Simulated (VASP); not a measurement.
Input of a VASP 6.6.1 run:

Contents of INCAR:

```
PREC = Accurate
ENCUT = 500
EDIFF = 1E-6
ISMEAR = -1
SIGMA = 0.1
LREAL = False
LASPH = True
NELM = 120
ALGO = Normal
ISIF = 2
LWAVE = False
LCHARG = True
GGA = PE
LELF = True
LVHAR = True
NBANDS = 16
GGA_COMPAT = False
```

File KPOINTS:

```
regular mesh
0
Gamma
  16 16 16
```

POSCAR

```
GaP
1.0
    0.0000000000      2.2002576948      2.2002576948
    2.2002576948      0.0000000000      2.2002576948
    2.2002576948      2.2002576948      0.0000000000
Ga P
1 1
Direct
    0.0000000000      0.0000000000      0.0000000000
    0.5000000000      0.5000000000      0.5000000000
```

Potentials or basis: VASP PAW PBE potentials, release 64 (Ga_d, P).

Launch:

```bash
$ cat potpaw_PBE.64/Ga_d/POTCAR potpaw_PBE.64/P/POTCAR > POTCAR
$ mpirun -np 1 vasp_std > vasp.out
```

Task: Predict the pressure.

Result: 121.3 GPa.

Task: What does it give for the band gap on the k mesh?

Result: Zero (bands 9 and 10 overlap by 3.33 eV).

Caveat: the cell stands under pressure.

The PBE single point behind this (2 atoms in its input) took 17 s (wall time) on one MPI rank of Intel Xeon 8259CL. The host was shared, so the time is rough.
